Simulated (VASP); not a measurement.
A run of VASP 6.6.1 is set up as follows.

The input INCAR:

```
PREC     = Accurate       # precision mode
ENCUT    = 520            # plane-wave cutoff, eV
EDIFF    = 1E-6           # SCF threshold, eV
ISMEAR   = 0              # smearing method
SIGMA    = 0.05           # smearing width, eV
LREAL    = Auto         
LASPH    = T              # aspherical terms in the spheres
NELM     = 60             # most SCF steps
ALGO     = Normal         # electronic algorithm
ISIF     = 2              # what is computed and relaxed
LWAVE    = F              # write WAVECAR
LCHARG   = F              # write CHGCAR
LDIPOL   = T            
IDIPOL   = 3            
DIPOL    = 0.5 0.5 0.479
GGA      = PE             # functional
NBANDS   = 125            # bands
```

The input KPOINTS:

```
regular mesh
0
Gamma
  2 2 1
```

Contents of POSCAR:

```
Ca6H2O7
1.0
    6.8319512876      0.0000000000      0.0000000000
    0.0000000000      6.8319512876      0.0000000000
    0.0000000000      0.0000000000     23.5663190842
Ca O H
12 14 4
Direct
    0.2500000000      0.2500000000      0.3394675245
    0.2500000000      0.7500000000      0.3394675245
    0.7500000000      0.2500000000      0.3394675245
    0.7500000000      0.7500000000      0.3394675245
    0.5001900902      0.5007794331      0.4404432168
    0.5002729556     -0.0004015951      0.4396924461
    0.0001279147      0.4999885037      0.4395705041
   -0.0000177022      0.0002489313      0.4401697450
    0.7512127579      0.7515001226      0.5416882624
    0.7521327790      0.2521134069      0.5438576725
    0.2513939071      0.7532365160      0.5443814946
    0.2511000800      0.2498728603      0.5406682722
    0.5000000000      0.5000000000      0.3394675245
    0.5000000000      0.0000000000      0.3394675245
    0.0000000000      0.5000000000      0.3394675245
    0.0000000000      0.0000000000      0.3394675245
    0.7505846197      0.7501049165      0.4407868205
    0.7488714110      0.2498269963      0.4400526173
    0.2492776922      0.7498094143      0.4402076633
    0.2510089617      0.2501117338      0.4405491786
    0.0000838009      0.0034204357      0.5379268437
   -0.0030074096      0.4908153035      0.5409489565
    0.4956830613     -0.0071936643      0.5420122347
    0.4995672955      0.5029647625      0.5388780998
    0.0530562758      0.6595991278      0.6322443175
    0.5950880105      1.1424238719      0.6354311462
    0.0738725876      0.5843654676      0.6665482198
    0.0217723535      0.5600662263      0.5976917346
    0.6421462906      1.0569755098      0.6652640535
    0.5417187047      1.0545456407      0.6019403862
```

Potentials or basis: VASP PAW PBE potentials, release 64 (Ca_sv, O, H).

The run is started by

```sh
$ cat potpaw_PBE.64/Ca_sv/POTCAR potpaw_PBE.64/O/POTCAR potpaw_PBE.64/H/POTCAR > POTCAR
$ mpirun -np 1 vasp_std > vasp.out
```

(1) Estimate the largest force.

(2) What does it give for the band gap on the k mesh?

Results:

(1) 0.124 eV/Å.

(2) 2.93 eV.

Caveat: the k points lie up to 0.46 Å⁻¹ apart.

Time and hardware: the PBE single point behind this (30 atoms in its input) took 72 min of wall time on one MPI rank of Intel Xeon 8259CL. The host was shared, so the time is rough.
